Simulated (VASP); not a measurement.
# B2O (Fm-3m) in VASP: relaxation of cell and atoms with LDA

Aim: the relaxation of cell and atoms of B2O with LDA.

Everything below comes from runs of VASP 6.6.1. Logs are shortened: lines on timing, memory, paths and dates and some standing lists are left out, and cuts for length are marked.

### Step 1. The cell of the first run

It takes space group Fm-3m (No. 225, cubic). The conventional cell has a = 4.758 Å, b = 4.758 Å, c = 4.758 Å, α = 90.00°, β = 90.00°, γ = 90.00°. B (site symmetry -43m) has 4 O at 2.06 Å and 6 B at 2.38 Å within 2.7 Å. O (site symmetry m-3m) has 8 B at 2.06 Å within 2.7 Å.

### Step 2. Relaxation of cell and atoms, LDA

Contents of INCAR:

```
SYSTEM = B2O
PREC     = Accurate       ! precision mode
ENCUT    = 600            ! plane-wave cutoff, eV
EDIFF    = 1E-7           ! SCF threshold, eV
ISMEAR   = -1             ! smearing method
SIGMA    = 0.15           ! smearing width, eV
LREAL    = .False.        ! projectors in reciprocal space
LASPH    = .True.         ! aspherical terms in the spheres
NELM     = 120            ! most SCF steps
ALGO     = Normal         ! electronic algorithm
ISIF     = 3              ! what is computed and relaxed
LWAVE    = .False.        ! write WAVECAR
LCHARG   = .False.        ! write CHGCAR
GGA      = CA             ! functional
IBRION   = 2              ! ionic algorithm
NSW      = 80             ! ionic steps
EDIFFG   = -0.001         ! ionic threshold
GGA_COMPAT= .False.      
NELMIN   = 4
```

Contents of KPOINTS:

```
Automatic mesh
0
Gamma
  16 16 16
  0 0 0
```

Contents of POSCAR:

```
B2O
1.0
    0.0000000000      2.3790544388      2.3790544388
    2.3790544388      0.0000000000      2.3790544388
    2.3790544388      2.3790544388      0.0000000000
B O
2 1
Direct
    0.2500000000      0.2500000000      0.2500000000
    0.7500000000      0.7500000000      0.7500000000
    0.0000000000      0.0000000000      0.0000000000
```

Potentials or basis: VASP PAW LDA potentials, release 64 (B, O).

On the command line:

```sh
cat potpaw_LDA.64/B/POTCAR potpaw_LDA.64/O/POTCAR > POTCAR
mpirun -np 1 vasp_std > vasp.out
```

OUTCAR:

```text
SYSTEM = B2O
   PREC = Accurate
   ENCUT = 600
   EDIFF = 1E-7
   ISMEAR = -1
   LREAL = .False.
   LASPH = .True.
   NELM = 120
   ISIF = 3
   GGA = CA
   IBRION = 2
   NSW = 80
   EDIFFG = -0.001
   NELMIN = 4

 ion  position               nearest neighbor table
   1  0.250  0.250  0.250-   3 2.06   3 2.06   3 2.06   3 2.06
   2  0.750  0.750  0.750-   3 2.06   3 2.06   3 2.06   3 2.06
   3  0.000  0.000  0.000-   2 2.06   2 2.06   2 2.06   1 2.06   2 2.06   1 2.06   1 2.06   1 2.06

  LATTYP: Found a face centered cubic cell.
 ALAT       =     4.7581088776

  Lattice vectors:

 A1 = (   0.0000000000,   2.3790544388,   2.3790544388)
 A2 = (   2.3790544388,   0.0000000000,   2.3790544388)
 A3 = (   2.3790544388,   2.3790544388,   0.0000000000)

Analysis of symmetry for initial positions (statically):
=====================================================================
 Subroutine PRICEL returns:
 Original cell was already a primitive cell.

 Routine SETGRP: Setting up the symmetry group for a
 face centered cubic supercell.

 Subroutine GETGRP returns: Found 48 space group operations
 (whereof 48 operations were pure point group operations)
 out of a pool of 48 trial point group operations.

The static configuration has the point symmetry O_h .

Analysis of symmetry for dynamics (positions and initial velocities):
=====================================================================
 Subroutine PRICEL returns:
 Original cell was already a primitive cell.

 Routine SETGRP: Setting up the symmetry group for a
 face centered cubic supercell.

 Subroutine GETGRP returns: Found 48 space group operations
 (whereof 48 operations were pure point group operations)
 out of a pool of 48 trial point group operations.

The dynamic configuration has the point symmetry O_h .

 Subroutine INISYM returns: Found 48 space group operations
 (whereof 48 operations are pure point group operations),
 and found     1 'primitive' translations

----------------------------------------------------------------------------------------

                                     Primitive cell

  volume of cell :      26.9304

  direct lattice vectors                    reciprocal lattice vectors
     0.000000000  2.379054439  2.379054439    -0.210167532  0.210167532  0.210167532
     2.379054439  0.000000000  2.379054439     0.210167532 -0.210167532  0.210167532
     2.379054439  2.379054439  0.000000000     0.210167532  0.210167532 -0.210167532

  length of vectors
     3.364491053  3.364491053  3.364491053     0.364020844  0.364020844  0.364020844

  position of ions in fractional coordinates (direct lattice)
     0.250000000  0.250000000  0.250000000
     0.750000000  0.750000000  0.750000000
     0.000000000  0.000000000  0.000000000

  ion indices of the primitive-cell ions
   primitive index   ion index
                 1           1
                 2           2
                 3           3

----------------------------------------------------------------------------------------

 KPOINTS: Automatic mesh

Automatic generation of k-mesh.
 Grid dimensions read from file:
 generate k-points for:   16   16   16

 Generating k-lattice:

  Cartesian coordinates                     Fractional coordinates (reciprocal lattice)
    -0.013135471  0.013135471  0.013135471     0.062500000  0.000000000  0.000000000
     0.013135471 -0.013135471  0.013135471     0.000000000  0.062500000  0.000000000
     0.013135471  0.013135471 -0.013135471     0.000000000  0.000000000  0.062500000

  Length of vectors
     0.022751303  0.022751303  0.022751303

  Shift w.r.t. Gamma in fractional coordinates (k-lattice)
     0.000000000  0.000000000  0.000000000

 Subroutine IBZKPT returns following result:
 ===========================================

 Found    145 irreducible k-points:

 Following reciprocal coordinates:
            Coordinates               Weight
  0.000000  0.000000  0.000000      1.000000
  0.062500  0.000000  0.000000      8.000000
  0.125000  0.000000  0.000000      8.000000
  0.187500  0.000000  0.000000      8.000000
  0.250000  0.000000  0.000000      8.000000
  0.312500  0.000000  0.000000      8.000000
[... 16 lines left out ...]
 -0.125000  0.062500  0.000000     24.000000
 -0.062500  0.062500  0.000000     12.000000
 [... further k-points ...]
   k-points           NKPTS =    145   k-points in BZ     NKDIM =    145   number of bands    NBANDS=     10
   number of dos      NEDOS =    301   number of ions     NIONS =      3
   total plane-waves  NPLWV =  21952
   dimension x,y,z NGX =    28 NGY =   28 NGZ =   28
   dimension x,y,z NGXF=    56 NGYF=   56 NGZF=   56
   ions per type =               2   1
   NGX,Y,Z   is equivalent  to a cutoff of  13.84, 13.84, 13.84 a.u.
   NGXF,Y,Z  is equivalent  to a cutoff of  27.67, 27.67, 27.67 a.u.
 SYSTEM =  B2O
   PREC   = accura    normal or accurate (medium, high low for compatibility)
   ISTART =      0    job   : 0-new  1-cont  2-samecut
   ICHARG =      2    charge: 1-file 2-atom 10-const
   ISPIN  =      1    spin polarized calculation?
   LNONCOLLINEAR =      F non collinear calculations
   LSORBIT =      F    spin-orbit coupling
   LASPH  =      T    aspherical Exc in radial PAW
   ENCUT  =  600.0 eV  44.10 Ry    6.64 a.u.   6.72  6.72  6.72*2*pi/ulx,y,z
   NELM   =    120;   NELMIN=  4; NELMDL= -5     # of ELM steps
   EDIFF  = 0.1E-06   stopping-criterion for ELM
   LREAL  =      F    real-space projection
   EDIFFG = -.1E-02   stopping-criterion for IOM
   NSW    =     80    number of steps for IOM
   IBRION =      2    ionic relax: 0-MD 1-quasi-New 2-CG
   NFREE  =      1    steps in history (QN), initial steepest desc. (CG)
   ISIF   =      3    stress and relaxation
   ISYM   =      2    0-nonsym 1-usesym 2-fastsym
   POTIM  = 0.5000    time-step for ionic-motion
   TEBEG  =    0.0;   TEEND  =   0.0 temperature during run
   PSTRESS=    0.0 pullay stress
   NELECT =      12.0000    total number of electrons
   NUPDOWN=      -1.0000    fix difference up-down
   EMIN   =  10.00;   EMAX   =-10.00  energy-range for DOS
   EFERMI =   0.00;   METHOD = LEGACY
   ISMEAR =    -1;   SIGMA  =   0.15  broadening in eV -4-tet -1-fermi 0-gaus
   EFERMI_NEDOS =   21; number of points for ismear=-14 and -15
   IALGO  =     38    algorithm
   IMIX   =      4    mixing-type and parameters
     AMIX     =   0.40;   BMIX     =  1.00
     AMIX_MAG =   1.60;   BMIX_MAG =  1.00
  volume/ion in A,a.u.               =       8.98        60.58
  Fermi-wavevector in a.u.,A,eV,Ry     =   1.250415  2.362942 21.273224  1.563538
  Thomas-Fermi vector in A             =   2.384410
   LORBIT       =      0    0 simple, 1 ext, 2 COOP (PROOUT), +10 PAW based schemes
   GGA     = CA    functional components
   LHFCALC =     F    Hartree Fock is set to
   AEXX    =    0.0000 exact exchange contribution
   IVDW    =     0    specifies the selected vdW correction
   LEPSILON=     F    determine dielectric tensor
   LRPA    =     F    only Hartree local field effects (RPA)
 conjugate gradient relaxation of ions
 non-spin polarized calculation
  energy-cutoff  :      600.00
  volume of cell :       26.93
 maximum number of plane-waves:       934
   NGX = 13   NGY = 13   NGZ = 13

--------------------------------------- Ionic step        1  -------------------------------------------

 number of electron      11.9999998 magnetization

 Free energy of the ion-electron system (eV)
  ---------------------------------------------------
  ext. energy  EPLUGINS =         0.00000000
  ---------------------------------------------------
  free energy    TOTEN  =       -13.70010172 eV

  energy without entropy =      -13.53335957  energy(sigma->0) =      -13.61673065

------------------------ aborting loop because EDIFF is reached ----------------------------------------

  FORCE on cell =-STRESS in cart. coord.  units (eV):
  Direction    XX          YY          ZZ          XY          YZ          ZX
  --------------------------------------------------------------------------------------
  -------------------------------------------------------------------------------------
  Total       -0.1165114     -0.1165114     -0.1165114     -0.0000000      0.0000000     -0.0000000
  in kB       -6.9316396     -6.9316396     -6.9316396     -0.0000000      0.0000000     -0.0000000
  external PRESSURE =      -6.9316396 kB  Pullay stress =       0.0000000 kB
[... 59 lines left out ...]
  energy  without entropy=      -13.5328981077  energy(sigma->0) =      -13.61670993

--------------------------------------- Ionic step        3  -------------------------------------------

 number of electron      11.9999999 magnetization

 Free energy of the ion-electron system (eV)
  ---------------------------------------------------
  ext. energy  EPLUGINS =         0.00000000
  ---------------------------------------------------
  free energy    TOTEN  =       -13.70056444 eV

  energy without entropy =      -13.53254521  energy(sigma->0) =      -13.61655482

 E-fermi :   5.7759     XC(G=0): -11.4243

 val. band max:        5.7738910073   @ k =   0.5000   0.1875   0.0000
 cond. band min:       5.7864224719   @ k =   0.1875   0.1250   0.0625
 fundamental gap:      0.0125314646
 Fermi energy:         5.7758720057

 k-point     1 :       0.0000    0.0000    0.0000
  band No.  band energies     occupation
      1     -15.8826      2.00000
      2      -1.4573      2.00000
      3      -0.1520      2.00000
      4      -0.1520      2.00000
      5      -0.1520      2.00000
      6       5.2816      1.92851
      7       5.2816      1.92851
      8       5.2816      1.92851
      9       8.7504      0.00000
     10      12.0290      0.00000
[... 287 lines left out ...]
 k-point    24 :      -0.0625    0.0625    0.0000
  band No.  band energies     occupation
      1     -15.8099      2.00000
      2      -2.1875      2.00000
      3      -0.3965      2.00000
      4      -0.1935      2.00000
      5       0.4435      2.00000
      6       5.0637      1.98280
      7       5.4583      1.78517
      8       5.5216      1.68988
      9       9.2462      0.00000
     10      11.3996      0.00000

 [... further k-points ...]

------------------------ aborting loop because EDIFF is reached ----------------------------------------

  FORCE on cell =-STRESS in cart. coord.  units (eV):
  Direction    XX          YY          ZZ          XY          YZ          ZX
  --------------------------------------------------------------------------------------
  -------------------------------------------------------------------------------------
  Total        0.0029022      0.0029022      0.0029022      0.0000000      0.0000000     -0.0000000
  in kB        0.1740938      0.1740938      0.1740938      0.0000000      0.0000000     -0.0000000
  external PRESSURE =       0.1740938 kB  Pullay stress =       0.0000000 kB
[... 18 lines left out ...]
  FREE ENERGIE OF THE ION-ELECTRON SYSTEM (eV)
  ---------------------------------------------------
  free  energy   TOTEN  =       -13.7005644351 eV

  energy  without entropy=      -13.5325452136  energy(sigma->0) =      -13.61655482

 reached required accuracy - stopping structural energy minimisation
```

Run time: 1.8 min. Hardware: 1 thread of Intel Xeon 8481C, shared host; peak memory 0.17 GiB.

What came out:

```
Free energy                           : -13.7006 eV
Relaxed volume                        : 8.90 Å³/atom
Relaxed cell                          : a = 3.355 Å, b = 3.355 Å, c = 3.355 Å, α = 60.00°, β = 60.00°, γ = 60.00°
Space group after relaxing (to 0.1 Å) : Fm-3m (No. 225)
Energy gained by relaxing             : 0.2 meV/atom
Ionic steps                           : 3
Pressure after relaxing               : 0.0 GPa
Band gap on the k mesh                : zero (bands 6 and 7 overlap by 1.25 eV)
```

Step by step:
```
step  energy change (eV)  largest force (eV/Å)  pressure (GPa)  volume (Å³)
   1              0.0000                0.0000           -0.69        26.93
   2             -0.0004                0.0000           -0.21        26.78
   3             -0.0005                0.0000            0.02        26.71
```

Final structure:
```yaml
crystal:
  lattice:
    - [0.00000, 2.37250, 2.37250]
    - [2.37250, 0.00000, 2.37250]
    - [2.37250, 2.37250, 0.00000]
  atoms:
    - { symbol: B, position: [0.25000, 0.25000, 0.25000] }
    - { symbol: B, position: [0.75000, 0.75000, 0.75000] }
    - { symbol: O, position: [0.00000, 0.00000, 0.00000] }
```
